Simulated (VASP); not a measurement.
Crystal: InSb3.

```
In Sb
1.0
     0.00000    3.79455    3.79455
     3.79455    0.00000    3.79455
     3.79455    3.79455    0.00000
In Sb
1 3
Direct
  0.00000 0.00000 0.00000
  0.25000 0.25000 0.25000
  0.75000 0.75000 0.75000
  0.50000 0.50000 0.50000
```

Base run:

| Item | Value |
| --- | --- |
| Program | VASP 6.6.1 |
| Functional | PBE |
| Dispersion | D3(BJ) |
| Potentials or basis | VASP PAW PBE potentials, release 64 (In_d, Sb) |
| Cutoff | 500 eV |
| k mesh | 10 × 10 × 10 |
| Occupations | gaussian, width 0.1 eV |
| Spin | no spin polarisation |

Its results: band gap on the k mesh zero (bands 14 and 15 overlap by 3.42 eV); pressure -2.9 GPa.

**Question.** The run is repeated on the same cell with these changes: functional from PBE to RPBE. What comes out?

**Answer.** Band gap on the k mesh zero (bands 14 and 15 overlap by 3.36 eV); pressure -20.7 GPa.

Caveats: spin-orbit coupling is left out, which moves the levels of the heavy elements; the cell stands under tension (at least some runs); the dispersion term is far too large for a dense solid, which distorts pressure and volume (at least some runs); the PAW data sets were made with another functional, which shifts forces and pressure a little (at least some runs).

Wall times with 4 atoms in the input: PBE+D3(BJ) single point, 67 s; RPBE+D3(BJ) single point, 71 s. They ran on one MPI rank of Intel Xeon Platinum 8259CL (Skylake/Cascade Lake). Launch command: `mpirun -np 1 vasp_std > vasp.out`. The times give a sense of scale, and aren't a controlled comparison. The hosts were shared with other jobs, which can slow a run.
